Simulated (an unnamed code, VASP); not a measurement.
# B: VASP beside the unnamed code

INCAR

```
ALGO = Normal
EDIFF = 1E-6
EDIFFG = -0.01
ENCUT = 600
GGA = PE
IBRION = 2
ISIF = 3
ISMEAR = 0
LASPH = T
LCHARG = F
LREAL = F
LWAVE = F
NELM = 100
NSW = 100
PREC = Accurate
SIGMA = 0.1
```

Contents of KPOINTS:

```
k-points
0
Gamma
  10 10 10
```

Contents of POSCAR:

```
B
1.0
    3.6710334251      0.0000000000      0.0000000000
    0.0000000000      3.6710334251      0.0000000000
    0.0000000000      0.0000000000      3.6710334251
B
8
Direct
    0.5000000000      0.5000000000      0.5000000000
    0.0000000000      0.0000000000      0.0000000000
    0.2500000000      0.0000000000      0.5000000000
    0.5000000000      0.2500000000      0.0000000000
    0.5000000000      0.7500000000      0.0000000000
    0.7500000000      0.0000000000      0.5000000000
    0.0000000000      0.5000000000      0.7500000000
    0.0000000000      0.5000000000      0.2500000000
```

Input for the unnamed code:

```yaml
crystal:
  lattice:
    - [3.6710334251, 0.0, 0.0]
    - [0.0, 3.6710334251, 0.0]
    - [0.0, 0.0, 3.6710334251]
  atoms:
    - { symbol: B, position: [0.5, 0.5, 0.5] }
    - { symbol: B, position: [0.0, 0.0, 0.0] }
    - { symbol: B, position: [0.25, 0.0, 0.5] }
    - { symbol: B, position: [0.5, 0.25, 0.0] }
    - { symbol: B, position: [0.5, 0.75, 0.0] }
    - { symbol: B, position: [0.75, 0.0, 0.5] }
    - { symbol: B, position: [0.0, 0.5, 0.75] }
    - { symbol: B, position: [0.0, 0.5, 0.25] }
basis:
  ecutwfc: 420
kpoints:
  mp_grid: { grid: [10, 10, 10] }
hamiltonian:
  xc: pbe
scf:
  occupations: { method: gaussian, width: 0.1 }
output:
  forces: true
  stress: true
  eigenvalues: true
relax:
  adjacent_minimum: "off"
  f_tol: 0.01
  max_steps: 80
  cell: { stress_tol: 0.05 }
```

Alike in both runs: task relaxation of cell and atoms; functional PBE; k mesh 10 × 10 × 10; occupations gaussian, width 0.1 eV; no spin polarisation.

```csv
,VASP,unnamed code
version,VASP 6.6.1,unnamed code
potentials or method,"VASP PAW PBE potentials, release 64 (B)","scalar-relativistic, plane waves, PAW"
plane-wave cutoff (eV),600,420
valence electrons in the cell,24,24
```

|  | VASP | unnamed code | unnamed code less VASP |
| --- | --- | --- | --- |
| gap on the k mesh at the Fermi level, each at its own relaxed structure (eV) | none | none | - |
| relaxed volume (Å³/atom) | 6.14 | 6.14 | +0.003 |
| relaxed length of the cell vector where the two differ most in proportion (Å) | 3.661 | 3.662 | +0.0006 |

A gap of «none» marks a metal or a gap that the smearing closes.
